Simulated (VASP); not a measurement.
A run of VASP 6.6.1 is set up as follows.

Contents of INCAR:

```
PREC     = Accurate       # precision mode
ENCUT    = 500            # plane-wave cutoff, eV
EDIFF    = 1E-7           # SCF threshold, eV
ISMEAR   = 0              # smearing method
SIGMA    = 0.1            # smearing width, eV
LREAL    = False          # projectors in reciprocal space
LASPH    = True           # aspherical terms in the spheres
NELM     = 120            # most SCF steps
ALGO     = Normal         # electronic algorithm
ISIF     = 3              # what is computed and relaxed
LWAVE    = False          # write WAVECAR
LCHARG   = False          # write CHGCAR
GGA      = PE             # functional
IBRION   = 2              # ionic algorithm
NSW      = 100            # ionic steps
EDIFFG   = -0.01          # ionic threshold
GGA_COMPAT= False        
NELMIN   = 4            
KPAR     = 4
```

The input KPOINTS:

```
Automatic mesh
0
Gamma
  10 10 6
```

Contents of POSCAR:

```
SiB3W
1.0
    3.9092615568      0.0000000000      0.0000000000
    0.0397919467      4.3889053680      0.0000000000
    0.2077866231      1.5817088075      6.6362238434
Si B W
2 6 2
Direct
    0.9573725007      0.5386632010      0.4595301406
    0.9716516318      0.1372058225      0.0608882215
    0.2499378285      0.3249223208      0.2624913894
    0.9630748309      0.9461684376      0.7050766191
    0.9676249104      0.5998993241      0.8717584562
    0.9692682647      0.0202865068      0.4312160926
    0.0098402302      0.6312507139      0.1125276647
    0.9629649638      0.3037354115      0.7519276113
    0.4831147603      0.8353136067      0.2762118646
    0.4651500787      0.1625546552      0.5683719400
```

Potentials or basis: VASP PAW PBE potentials, release 64 (Si, B, W_sv).

Run with:

```console
$ cat potpaw_PBE.64/Si/POTCAR potpaw_PBE.64/B/POTCAR potpaw_PBE.64/W_sv/POTCAR > POTCAR
$ mpirun -np 4 vasp_std > vasp.out
```

**Question.** Estimate the relaxed cell.

**Answer.** a = 3.906 Å, b = 4.401 Å, c = 6.817 Å, α = 76.57°, β = 88.32°, γ = 89.46°.

**Question.** What does it give for the space group after relaxing (to 0.1 Å)?

**Answer.** P1 (No. 1).

The path:
```tsv
step	energy change (eV)	largest force (eV/Å)	pressure (GPa)	volume (Å³)
1	0.0000	0.0900	0.22	113.86
2	-0.0008	0.0642	-0.31	114.11
3	-0.0008	0.0602	-0.24	114.08
4	-0.0014	0.0326	0.03	113.92
5	-0.0014	0.0329	0.06	113.90
6	-0.0015	0.0243	0.00	113.92
7	-0.0015	0.0306	-0.01	113.93
8	-0.0016	0.0158	0.00	113.92
9	-0.0016	0.0160	0.01	113.92
10	-0.0017	0.0112	0.00	113.93
11	-0.0017	0.0127	0.00	113.94
12	-0.0017	0.0077	-0.01	113.94
```

Run time: the PBE cell relaxation behind this (10 atoms in its input) took 51 min on 4 MPI ranks of virtual AMD Turin. The host was shared with other jobs.
